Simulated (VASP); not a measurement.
# ScAs2: single point with PBE

ScAs2:

```
Sc As
1.0
     7.28290    0.00000    0.00000
     0.00000    7.28290    0.00000
     0.00000    0.00000    2.77989
Sc As
2 4
Direct
  0.00000 0.00000 0.00000
  0.50000 0.50000 0.50000
  0.26804 0.26804 0.00000
  0.23196 0.76804 0.50000
  0.73196 0.73196 0.00000
  0.76804 0.23196 0.50000
```

The cell was generated, and may not be a known phase.

```json
{
 "Program": "VASP 6.6.1",
 "Task": "single point",
 "Functional": "PBE",
 "Potentials or basis": "VASP PAW PBE potentials, release 64 (Sc_sv, As)",
 "Cutoff": "500 eV",
 "k mesh": "4 × 4 × 6",
 "Occupations": "gaussian, width 0.1 eV",
 "Spin": "collinear spin",
 "Starting moments": "[1.0, 1.0, 0.0, 0.0, 0.0, 0.0] μB",
 "Dipole correction": "no",
 "Further INCAR settings": "ALGO = Normal; EDIFF = 1e-06; NBANDS = 34"
}
```

```yaml
Pressure: 0.3 GPa
Largest_force: 0.005 eV/Å
Net_moment: 0.46 μB per cell
Site_moments: Sc +0.19; As -0.00 μB
Valence_electrons_inside_the_program's_atomic_spheres: Sc 9.55; As 2.70
```

Forces on the atoms (eV/Å):
```
Sc   0.000  0.000  0.000
Sc   0.000  0.000  0.000
As   0.003  0.003  0.000
As  -0.003  0.003  0.000
As  -0.003 -0.003  0.000
As   0.003 -0.003  0.000
```

Stress tensor (GPa, compression positive):
```
-0.07  0.00  0.00
 0.00 -0.07  0.00
 0.00  0.00  0.90
```

Levels at points of the mesh, in eV from the Fermi level:
Spin up:
| k point | band 18 | band 19 | band 20 | band 21 | band 22 | band 23 | band 24 | band 25 | band 26 | band 27 |
| --- | --- | --- | --- | --- | --- | --- | --- | --- | --- | --- |
| (0.00, 0.00, 0.00) | -0.82 | -0.41 | -0.23 | -0.23 | 0.20 | 1.47 | 2.79 | 3.00 | 3.00 | 3.01 |
| (0.50, 0.00, 0.00) | -2.63 | -0.67 | -0.67 | -0.08 | -0.08 | 2.22 | 2.22 | 3.04 | 3.04 | 3.59 |
| (0.50, 0.50, 0.00) | -2.26 | -1.76 | -1.76 | -0.54 | -0.54 | 2.92 | 2.92 | 2.99 | 2.99 | 3.09 |
| (0.00, 0.00, 0.50) | -1.73 | -1.29 | -1.29 | -0.34 | -0.34 | 0.08 | 0.08 | 2.05 | 2.05 | 2.58 |
| (0.50, 0.00, 0.50) | -2.12 | -0.44 | -0.44 | -0.44 | -0.44 | 0.82 | 0.82 | 1.05 | 1.05 | 2.67 |
| (0.50, 0.50, 0.50) | -1.69 | -0.96 | -0.96 | 0.02 | 0.02 | 0.62 | 0.62 | 1.49 | 1.49 | 2.61 |
Spin down:
```tsv
k point	band 16	band 17	band 18	band 19	band 20	band 21	band 22	band 23	band 24	band 25
(0.00, 0.00, 0.00)	-3.27	-2.42	-0.28	-0.23	-0.23	0.15	0.22	1.51	2.89	3.04
(0.50, 0.00, 0.00)	-2.80	-2.61	-2.61	-0.43	-0.43	0.23	0.23	2.29	2.29	3.08
(0.50, 0.50, 0.00)	-2.63	-2.25	-2.25	-1.76	-1.76	0.01	0.01	2.99	2.99	3.04
(0.00, 0.00, 0.50)	-4.20	-1.68	-1.68	-1.24	-1.24	-0.26	-0.26	0.08	0.08	2.11
(0.50, 0.00, 0.50)	-4.09	-2.08	-2.08	-0.39	-0.39	-0.36	-0.36	0.81	0.81	1.13
(0.50, 0.50, 0.50)	-4.32	-1.64	-1.64	-0.92	-0.92	0.12	0.12	0.63	0.63	1.53
```

It took 5.7 min on 1 thread of Intel Xeon 8481C (shared host), peak memory 0.37 GiB.

Caveat: the k points lie up to 0.38 Å⁻¹ apart; a moment this small can come from the mesh or the smearing.
